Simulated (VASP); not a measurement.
# Sb (C2/c) in VASP: a series of runs

Sb is run at these levels: r2SCAN; tasks: single point.

Everything below comes from runs of VASP 6.6.1. Logs are shortened: lines on timing, memory, paths and dates and some standing lists are left out, and cuts for length are marked.

**1. The cell of the first run**

The typed cell holds 2 atoms: a = 4.351 Å, b = 4.351 Å, c = 4.378 Å, α = 97.11°, β = 97.11°, γ = 138.75°.

**2. Single point, r2SCAN (25.59 Å³/atom)**

The input, POSCAR:

```
Sb
1.0
   -2.8802978656      2.8787799639      1.5328668964
    2.8787799639     -2.8802978656      1.5328668964
    2.8991798856      2.8991798856     -1.5356469361
Sb
2
Direct
    0.0001435861      0.9998564139      0.0000000000
    0.7498564139      0.2501435861      0.5000000000
```

The input, INCAR.step1:

```
ALGO = Normal
EDIFF = 1E-4
ENCUT = 520
GGA = PE
ISMEAR = -1
LASPH = True
LCHARG = False
LREAL = False
LWAVE = True
NBANDS = 12
NELM = 80
PREC = Accurate
SIGMA = 0.1
```

The input, INCAR.step2:

```
ALGO = Normal
EDIFF = 1E-6
ENCUT = 520
ISIF = 2
ISMEAR = -1
ISTART = 1
LASPH = True
LCHARG = False
LMIXTAU = True
LREAL = False
LWAVE = False
METAGGA = R2SCAN
NBANDS = 12
NELM = 80
PREC = Accurate
SIGMA = 0.1
```

The input, KPOINTS:

```
k-points
0
Gamma
  13 13 8
```

Potentials or basis: VASP PAW PBE potentials, release 64 (Sb).

The run is started by

```sh
cat potpaw_PBE.64/Sb/POTCAR > POTCAR
cp INCAR.step1 INCAR
mpirun -np 1 vasp_std > vasp.out
cp INCAR.step2 INCAR
mpirun -np 1 vasp_std > vasp.out
```

OUTCAR:

```text
EDIFF = 1E-6
   ENCUT = 520
   ISIF = 2
   ISMEAR = -1
   ISTART = 1
   LASPH = True
   LREAL = False
   METAGGA = R2SCAN
   NELM = 80
   PREC = Accurate

 ion  position               nearest neighbor table
   1  0.000  1.000  0.000-   2 2.99   2 2.99   2 2.99   2 2.99   2 3.69   2 3.69   2 3.69   2 3.69

   2  0.750  0.250  0.500-   1 2.99   1 2.99   1 2.99   1 2.99   1 3.69   1 3.69   1 3.69   1 3.69

  Warning from LATTYP: Got some problem with cell dimensions!
  Tried to take original basis but could not verify dimensions!
  LATTYP: Found a base centered monoclinic cell.
 ALAT       =     3.0657345443
 B/A-ratio  =     2.6566442252
 C/A-ratio  =     1.4268192823
 COS(beta)  =    -0.3491381156

  Lattice vectors:

 A1 = (   2.8802978656,  -2.8787799639,  -1.5328668964)
 A2 = (  -2.8787799639,   2.8802978656,  -1.5328668964)
 A3 = (   2.8976619839,   2.8976619839,   1.5300868567)

Analysis of symmetry for initial positions (statically):
=====================================================================
 Subroutine PRICEL returns:
 Original cell was already a primitive cell.

 Routine SETGRP: Setting up the symmetry group for a
 base centered monoclinic supercell.

 Subroutine GETGRP returns: Found  4 space group operations
 (whereof  2 operations were pure point group operations)
 out of a pool of  4 trial point group operations.

The static configuration has the point symmetry C_2 .
 The point group associated with its full space group is C_2h.

Analysis of symmetry for dynamics (positions and initial velocities):
=====================================================================
 Subroutine PRICEL returns:
 Original cell was already a primitive cell.

 Routine SETGRP: Setting up the symmetry group for a
 base centered monoclinic supercell.

 Subroutine GETGRP returns: Found  4 space group operations
 (whereof  2 operations were pure point group operations)
 out of a pool of  4 trial point group operations.

The dynamic configuration has the point symmetry C_2 .
 The point group associated with its full space group is C_2h.

 Subroutine INISYM returns: Found  4 space group operations
 (whereof  2 operations are pure point group operations),
 and found     1 'primitive' translations

----------------------------------------------------------------------------------------

                                     Primitive cell

  volume of cell :      51.1739

  direct lattice vectors                    reciprocal lattice vectors
    -2.880297866  2.878779964  1.532866896    -0.000409120  0.173229790  0.326271748
     2.878779964 -2.880297866  1.532866896     0.173229790 -0.000409120  0.326271748
     2.899179886  2.899179886 -1.535646936     0.172507806  0.172507806  0.000170824

  length of vectors
     4.351226356  4.351226356  4.378207342     0.369407609  0.369407609  0.243962939

  position of ions in fractional coordinates (direct lattice)
     0.000143586  0.999856414  0.000000000
     0.749856414  0.250143586  0.500000000

  ion indices of the primitive-cell ions
   primitive index   ion index
                 1           1
                 2           2

----------------------------------------------------------------------------------------

 KPOINTS: k-points

Automatic generation of k-mesh.
 Grid dimensions read from file:
 generate k-points for:   13   13    8

 Generating k-lattice:

  Cartesian coordinates                     Fractional coordinates (reciprocal lattice)
    -0.000031471  0.013325368  0.025097827     0.076923077  0.000000000 -0.000000000
     0.013325368 -0.000031471  0.025097827     0.000000000  0.076923077 -0.000000000
     0.021563476  0.021563476  0.000021353     0.000000000  0.000000000  0.125000000

  Length of vectors
     0.028415970  0.028415970  0.030495367

  Shift w.r.t. Gamma in fractional coordinates (k-lattice)
     0.000000000  0.000000000  0.000000000

 Subroutine IBZKPT returns following result:
 ===========================================

 Found    371 irreducible k-points:

 Following reciprocal coordinates:
            Coordinates               Weight
  0.000000  0.000000  0.000000      1.000000
  0.076923  0.000000 -0.000000      4.000000
  0.153846 -0.000000 -0.000000      4.000000
  0.230769  0.000000 -0.000000      4.000000
  0.307692 -0.000000 -0.000000      4.000000
  0.384615  0.000000 -0.000000      4.000000
[... 16 lines left out ...]
  0.384615  0.153846 -0.000000      4.000000
  0.461538  0.153846 -0.000000      4.000000
 [... further k-points ...]
   k-points           NKPTS =    371   k-points in BZ     NKDIM =    371   number of bands    NBANDS=     12
   number of dos      NEDOS =    301   number of ions     NIONS =      2
   total plane-waves  NPLWV =  36864
   dimension x,y,z NGX =    32 NGY =   32 NGZ =   36
   dimension x,y,z NGXF=    64 NGYF=   64 NGZF=   72
   ions per type =               2
   NGX,Y,Z   is equivalent  to a cutoff of  12.23, 12.23, 13.67 a.u.
   NGXF,Y,Z  is equivalent  to a cutoff of  24.45, 24.45, 27.34 a.u.
 SYSTEM =  unknown system
   PREC   = accura    normal or accurate (medium, high low for compatibility)
   ISTART =      1    job   : 0-new  1-cont  2-samecut
   ICHARG =      0    charge: 1-file 2-atom 10-const
   ISPIN  =      1    spin polarized calculation?
   LNONCOLLINEAR =      F non collinear calculations
   LSORBIT =      F    spin-orbit coupling
   LASPH  =      T    aspherical Exc in radial PAW
   ENCUT  =  520.0 eV  38.22 Ry    6.18 a.u.   8.09  8.09  8.14*2*pi/ulx,y,z
   NELM   =     80;   NELMIN=  2; NELMDL=  0     # of ELM steps
   EDIFF  = 0.1E-05   stopping-criterion for ELM
   LREAL  =      F    real-space projection
   EDIFFG = 0.1E-04   stopping-criterion for IOM
   NSW    =      0    number of steps for IOM
   IBRION =     -1    ionic relax: 0-MD 1-quasi-New 2-CG
   NFREE  =      0    steps in history (QN), initial steepest desc. (CG)
   ISIF   =      2    stress and relaxation
   ISYM   =      2    0-nonsym 1-usesym 2-fastsym
   POTIM  = 0.5000    time-step for ionic-motion
   TEBEG  =    0.0;   TEEND  =   0.0 temperature during run
   PSTRESS=    0.0 pullay stress
   NELECT =      10.0000    total number of electrons
   NUPDOWN=      -1.0000    fix difference up-down
   EMIN   =  10.00;   EMAX   =-10.00  energy-range for DOS
   EFERMI =   0.00;   METHOD = LEGACY
   ISMEAR =    -1;   SIGMA  =   0.10  broadening in eV -4-tet -1-fermi 0-gaus
   EFERMI_NEDOS =   21; number of points for ismear=-14 and -15
   IALGO  =     38    algorithm
   IMIX   =      4    mixing-type and parameters
     AMIX     =   0.40;   BMIX     =  1.00
     AMIX_MAG =   1.60;   BMIX_MAG =  1.00
  volume/ion in A,a.u.               =      25.59       172.67
  Fermi-wavevector in a.u.,A,eV,Ry     =   0.950004  1.795247 12.279353  0.902507
  Thomas-Fermi vector in A             =   2.078340
   LORBIT       =      0    0 simple, 1 ext, 2 COOP (PROOUT), +10 PAW based schemes
   METAGGA = R2SCAN    functional components
   LHFCALC =     F    Hartree Fock is set to
   AEXX    =    0.0000 exact exchange contribution
   IVDW    =     0    specifies the selected vdW correction
   LEPSILON=     F    determine dielectric tensor
   LRPA    =     F    only Hartree local field effects (RPA)
 non-spin polarized calculation
  energy-cutoff  :      520.00
  volume of cell :       51.17
 maximum number of plane-waves:      1394
   NGX = 17   NGY = 17   NGZ = 17

 number of electron      10.0000000 magnetization

 Free energy of the ion-electron system (eV)
  ---------------------------------------------------
  ext. energy  EPLUGINS =         0.00000000
  ---------------------------------------------------
  free energy    TOTEN  =       -50.85578577 eV

  energy without entropy =      -50.82319828  energy(sigma->0) =      -50.83949203

 E-fermi :   9.2981     XC(G=0): -10.8742

 val. band max:        9.2965112909   @ k =   0.2308   0.1538   0.2500
 cond. band min:       9.2983233478   @ k =  -0.3846   0.2308   0.1250
 fundamental gap:      0.0018120569
 Fermi energy:         9.2980971323

 k-point     1 :       0.0000    0.0000    0.0000
  band No.  band energies     occupation
      1      -5.0068      2.00000
      2       2.1776      2.00000
      3       4.9146      2.00000
      4       5.0075      2.00000
      5      11.2739      0.00000
      6      13.4172      0.00000
      7      13.4544      0.00000
      8      14.5298      0.00000
      9      14.6908      0.00000
     10      17.4747      0.00000
     11      18.2611      0.00000
     12      19.3598      0.00000

 k-point     2 :       0.0769    0.0000   -0.0000
  band No.  band energies     occupation
      1      -4.8787      2.00000
      2       2.0912      2.00000
      3       4.9810      2.00000
      4       5.2959      2.00000
      5      11.4754      0.00000
      6      12.9026      0.00000
      7      13.4628      0.00000
      8      13.5910      0.00000
      9      13.7034      0.00000
     10      17.5102      0.00000
     11      18.5346      0.00000
     12      18.5725      0.00000

 k-point     3 :       0.1538   -0.0000   -0.0000
  band No.  band energies     occupation
      1      -4.4955      2.00000
      2       1.9524      2.00000
      3       5.0726      2.00000
      4       6.1381      2.00000
      5      11.1000      0.00000
      6      11.6729      0.00000
      7      12.0466      0.00000
      8      12.6295      0.00000
      9      13.4262      0.00000
     10      16.8436      0.00000
     11      17.1576      0.00000
     12      18.3227      0.00000

 k-point     4 :       0.2308    0.0000   -0.0000
  band No.  band energies     occupation
      1      -3.8617      2.00000
      2       1.9086      2.00000
      3       5.2396      2.00000
      4       7.2270      2.00000
      5       8.8462      1.97844
      6       9.8206      0.01070
      7      11.8336      0.00000
      8      12.5565      0.00000
      9      13.3546      0.00000
     10      15.8217      0.00000
     11      16.6584      0.00000
     12      18.8479      0.00000

 k-point     5 :       0.3077   -0.0000   -0.0000
  band No.  band energies     occupation
      1      -2.9902      2.00000
      2       1.9813      2.00000
      3       5.4883      2.00000
      4       6.5156      2.00000
      5       7.7637      2.00000
      6       9.0668      1.81987
      7      11.2655      0.00000
      8      11.7926      0.00000
      9      14.4552      0.00000
     10      15.1118      0.00000
     11      17.0520      0.00000
     12      19.5177      0.00000
[... 228 lines left out ...]
      1      -2.2253      2.00000
      2       2.5112      2.00000
      3       5.1964      2.00000
      4       5.8685      2.00000
      5       7.2011      2.00000
      6       8.1650      1.99998
      7      11.1924      0.00000
      8      11.5366      0.00000
      9      14.6552      0.00000
     10      15.3686      0.00000
     11      16.2444      0.00000
     12      20.9651      0.00000

 k-point    22 :       0.3077    0.1538   -0.0000
  band No.  band energies     occupation
      1      -1.1401      2.00000
      2       2.0097      2.00000
      3       4.0359      2.00000
      4       5.1868      2.00000
      5       7.0794      2.00000
      6       8.8026      1.98600
      7      10.8511      0.00000
      8      11.9511      0.00000
      9      14.8777      0.00000
     10      16.5489      0.00000
     11      17.2348      0.00000
     12      19.0099      0.00000

 k-point    23 :       0.3846    0.1538   -0.0000
  band No.  band energies     occupation
      1      -0.4891      2.00000
      2       1.1574      2.00000
      3       3.5031      2.00000
      4       5.4954      2.00000
      5       6.7802      2.00000
      6       8.9848      1.91643
      7      11.0801      0.00000
      8      12.5680      0.00000
      9      15.3829      0.00000
     10      17.2621      0.00000
     11      17.4199      0.00000
     12      18.8538      0.00000

 k-point    24 :       0.4615    0.1538   -0.0000
  band No.  band energies     occupation
      1      -1.2456      2.00000
      2       0.9812      2.00000
      3       4.0507      2.00000
      4       5.9505      2.00000
      5       6.8458      2.00000
      6       9.1506      1.62751
      7      11.7259      0.00000
      8      12.0569      0.00000
      9      15.9941      0.00000
     10      16.7867      0.00000
     11      17.6013      0.00000
     12      18.6574      0.00000

 [... further k-points ...]

------------------------ aborting loop because EDIFF is reached ----------------------------------------

  FORCE on cell =-STRESS in cart. coord.  units (eV):
  Direction    XX          YY          ZZ          XY          YZ          ZX
  --------------------------------------------------------------------------------------
  -------------------------------------------------------------------------------------
  Total        3.4803964      3.4803964      3.1424117      0.0314153     -0.0098371     -0.0098371
  in kB      108.9659092    108.9659092     98.3841238      0.9835646     -0.3079858     -0.3079858
  external PRESSURE =     105.4386474 kB  Pullay stress =       0.0000000 kB

 VOLUME and BASIS-vectors are now :
 -----------------------------------------------------------------------------
  energy-cutoff  :      520.00
  volume of cell :       51.17
      direct lattice vectors                 reciprocal lattice vectors
    -2.880297866  2.878779964  1.532866896    -0.000409120  0.173229790  0.326271748
     2.878779964 -2.880297866  1.532866896     0.173229790 -0.000409120  0.326271748
     2.899179886  2.899179886 -1.535646936     0.172507806  0.172507806  0.000170824

 POSITION                                       TOTAL-FORCE (eV/Angst)
 -----------------------------------------------------------------------------------
      2.87795     -2.87947      1.53287         0.001302     -0.001302      0.000000
      0.00989      2.88777      0.76504        -0.001302      0.001302     -0.000000
 -----------------------------------------------------------------------------------
    total drift:                               -0.000000      0.000000      0.000000

  FREE ENERGIE OF THE ION-ELECTRON SYSTEM (eV)
  ---------------------------------------------------
  free  energy   TOTEN  =       -50.8557857679 eV

  energy  without entropy=      -50.8231982832  energy(sigma->0) =      -50.83949203
```

It took 15 min on 1 thread of Intel Xeon 8259CL, shared host; peak memory 0.34 GiB.

What came out:

```yaml
Free_energy: -50.8558 eV
Pressure: 10.5 GPa
Band_gap_on_the_k_mesh: zero (bands 5 and 6 overlap by 6.58 eV)
```

Stress tensor (GPa, compression positive):
```
10.90  0.10 -0.03
 0.10 10.90 -0.03
-0.03 -0.03  9.84
```

Caveat: the cell stands under pressure; the PAW data sets were made with another functional, which shifts forces and pressure a little; spin-orbit coupling is left out, which moves the levels of the heavy elements.

**3. Single point, r2SCAN (26.75 Å³/atom)**

This run uses another cell than the first one, of 26.75 Å³/atom.

The input, POSCAR:

```
Sb
1.0
   -2.9232937249      2.9217531646      1.5557488802
    2.9217531646     -2.9232937249      1.5557488802
    2.9424576076      2.9424576076     -1.5585704192
Sb
2
Direct
    0.0001435861      0.9998564139      0.0000000000
    0.7498564139      0.2501435861      0.5000000000
```

The input, INCAR.step1:

```
SYSTEM = Sb
PREC = Accurate
ENCUT = 520
ISMEAR = -1
SIGMA = 0.1
LREAL = .FALSE.
LASPH = .TRUE.
NELM = 100
NBANDS = 12
GGA = PE
ALGO = Normal
EDIFF = 1E-4
LWAVE = .TRUE.
LCHARG = .FALSE.
```

The input, INCAR.step2:

```
SYSTEM = Sb
PREC = Accurate
ENCUT = 520
EDIFF = 1E-7
ISMEAR = -1
SIGMA = 0.1
LREAL = .FALSE.
LASPH = .TRUE.
NELM = 100
ALGO = Normal
ISIF = 2
LWAVE = .FALSE.
LCHARG = .TRUE.
METAGGA = R2SCAN
LMIXTAU = .TRUE.
LELF = .TRUE.
LVHAR = .TRUE.
NBANDS = 12
ISTART = 1
```

The input, KPOINTS:

```
Automatic mesh
0
G
  13 13 8
  0 0 0
```

Potentials or basis: VASP PAW PBE potentials, release 64 (Sb).

The run is started by

```sh
cat potpaw_PBE.64/Sb/POTCAR > POTCAR
cp INCAR.step1 INCAR
mpirun -np 1 vasp_std > vasp.out
cp INCAR.step2 INCAR
mpirun -np 1 vasp_std > vasp.out
```

Wall time 23 min (1 thread of Intel Xeon 8259CL, shared host); peak memory 0.36 GiB.

The run converged. Its results:

* Free energy: -50.9767 eV
* Pressure: 6.3 GPa
* Band gap on the k mesh: zero (bands 5 and 6 overlap by 6.39 eV)

Stress tensor (GPa, compression positive):
```
 6.57  0.08 -0.06
 0.08  6.57 -0.06
-0.06 -0.06  5.64
```

Levels at points of the mesh, in eV from the Fermi level:
```
           k point  band 2  band 3  band 4  band 5  band 6  band 7  band 8  band 9
(0.00, 0.00, 0.00)   -7.17   -4.15   -4.06    2.17    3.97    4.00    4.99    5.13
(0.00, 0.00, 0.50)  -11.70   -1.56   -1.56   -0.56   -0.56    4.62    4.62    8.46
```

Caveat: the cell stands under pressure; the PAW data sets were made with another functional, which shifts forces and pressure a little; spin-orbit coupling is left out, which moves the levels of the heavy elements.

**4. Single point, r2SCAN (27.91 Å³/atom)**

This run uses another cell than the first one, of 27.91 Å³/atom.

The input, POSCAR:

```
Sb
1.0
   -2.9650607067      2.9634981355      1.5779768674
    2.9634981355     -2.9650607067      1.5779768674
    2.9844983962      2.9844983962     -1.5808387195
Sb
2
Direct
    0.0001435861      0.9998564139      0.0000000000
    0.7498564139      0.2501435861      0.5000000000
```

The input, INCAR.step1:

```
PREC = Accurate
ENCUT = 520
ISMEAR = -1
SIGMA = 0.1
LREAL = False
LASPH = True
NELM = 80
NBANDS = 12
GGA = PE
ALGO = Normal
EDIFF = 1E-4
LWAVE = True
LCHARG = False
```

The input, INCAR.step2:

```
PREC = Accurate
ENCUT = 520
EDIFF = 1E-7
ISMEAR = -1
SIGMA = 0.1
LREAL = False
LASPH = True
NELM = 80
ALGO = Normal
ISIF = 2
LWAVE = False
LCHARG = True
METAGGA = R2SCAN
LMIXTAU = True
LELF = True
LVHAR = True
NBANDS = 12
ISTART = 1
```

The input, KPOINTS:

```
Automatic mesh
0
Gamma
  13 13 8
```

The run is started by

```sh
cat potpaw_PBE.64/Sb/POTCAR > POTCAR
cp INCAR.step1 INCAR
mpirun -np 1 vasp_std > vasp.out
cp INCAR.step2 INCAR
mpirun -np 1 vasp_std > vasp.out
```

Wall time 26 min (1 thread of Intel Xeon 8259CL, shared host); peak memory 0.37 GiB.

It converged, with:

```yaml
Free_energy: -51.0419 eV
Pressure: 2.8 GPa
Band_gap_on_the_k_mesh: zero (bands 5 and 6 overlap by 6.20 eV)
```

Stress tensor (GPa, compression positive):
```
 3.11  0.06 -0.07
 0.06  3.11 -0.07
-0.07 -0.07  2.31
```

Levels at points of the mesh, in eV from the Fermi level:
```tsv
k point	band 3	band 4	band 5	band 6	band 7	band 8
(0.00, 0.00, 0.00)	-3.94	-3.85	2.34	3.82	3.86	4.77
(0.00, 0.00, 0.50)	-1.45	-1.45	-0.56	-0.56	4.46	4.46
```

Caveat: the PAW data sets were made with another functional, which shifts forces and pressure a little; spin-orbit coupling is left out, which moves the levels of the heavy elements.

**5. Overview**

```tsv
cell	gap on the mesh (eV)	pressure (GPa)
a = 4.351, b = 4.351, c = 4.378 Å, angles 97.1, 97.1, 138.7°, 2 atoms	none	10.5
a = 4.416, b = 4.416, c = 4.444 Å, angles 97.1, 97.1, 138.7°, 2 atoms	none	6.3
a = 4.479, b = 4.479, c = 4.507 Å, angles 97.1, 97.1, 138.7°, 2 atoms	none	2.8
```

Alike in all rows: task single point; level r2SCAN; potentials or basis VASP PAW PBE potentials, release 64 (Sb); no spin polarisation; k mesh 13 × 13 × 8; cutoff (eV) 520; smearing fermi-dirac 0.1 eV.

Caveats: the PAW data sets were made with another functional, which shifts forces and pressure a little; spin-orbit coupling is left out, which moves the levels of the heavy elements; the cell stands under pressure (at least some runs).

Total energies depend on the potentials used, so only differences within one code and one set of settings carry meaning.
